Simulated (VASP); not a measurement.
Lu, 2 atoms in the cell. It takes space group P6_3/mmc (No. 194, hexagonal). Conventional cell: a = 3.270 Å, b = 3.270 Å, c = 5.040 Å, α = 90.00°, β = 90.00°, γ = 120.00°. Within 4.1 Å of Lu (site symmetry -6m2) lie 12 Lu at 3.15 to 3.27 Å. 

```yaml
Program: VASP 6.6.1
Task: single point
Functional: r2SCAN
Potentials_or_basis: VASP PAW PBE potentials, release 64 (Lu)
Cutoff: 520 eV
k_mesh: 7 × 7 × 4
Occupations: methfessel-paxton, width 0.05 eV
Spin: no spin polarisation
Dipole_correction: no
Further_INCAR_settings: ALGO = Normal; EDIFF = 1e-06; NBANDS = 32
```

Potentials or basis: VASP PAW PBE potentials, release 64 (Lu).

Launch:

```bash
$ cat potpaw_PBE.64/Lu/POTCAR > POTCAR
$ cp INCAR.step1 INCAR
$ mpirun -np 1 vasp_std > vasp.out
$ cp INCAR.step2 INCAR
$ mpirun -np 1 vasp_std > vasp.out
```

Hardware: 1 thread of Intel Xeon 8481C (shared host).

Estimate the wall time of this run.

Run time: 79 s on 1 thread of Intel Xeon 8481C, on a shared host, peak memory 0.2 GiB. Counts: k points 24.
